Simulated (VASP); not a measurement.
ScIr, 2 atoms in the cell. It takes space group R3m (No. 160, trigonal). Conventional cell: a = 4.534 Å, b = 4.534 Å, c = 5.553 Å, α = 90.00°, β = 90.00°, γ = 120.00°. Within 2.4 Å of Sc (site symmetry 3m) lie 1 Ir at 1.78 Å. Ir (site symmetry 3m) has 1 Sc at 1.78 Å within 2.4 Å.  This cell differs from its parent crystal: shortest bond scaled by 0.64.

```yaml
Program: VASP 6.6.1
Task: single point
Functional: LDA
Potentials_or_basis: VASP PAW LDA potentials, release 64 (Sc_sv, Ir)
Cutoff: 500 eV
k_mesh: 9 × 9 × 9
Occupations: fermi-dirac, width 0.05 eV
Spin: no spin polarisation
Dipole_correction: no
Further_INCAR_settings: ALGO = Normal; EDIFF = 1e-06; NBANDS = 17
```

Potentials or basis: VASP PAW LDA potentials, release 64 (Sc_sv, Ir).

The run is started by

```console
$ cat potpaw_LDA.64/Sc_sv/POTCAR potpaw_LDA.64/Ir/POTCAR > POTCAR
$ mpirun -np 1 vasp_std > vasp.out
```

Hardware: 1 thread of Intel Xeon 8481C, on a shared host.

Q: How long does it take, and how much memory?

A: Run time: 27 s on 1 thread of Intel Xeon 8481C, with other jobs on the host, peak memory 0.16 GiB. Counts: scf iterations 13, k points 85.
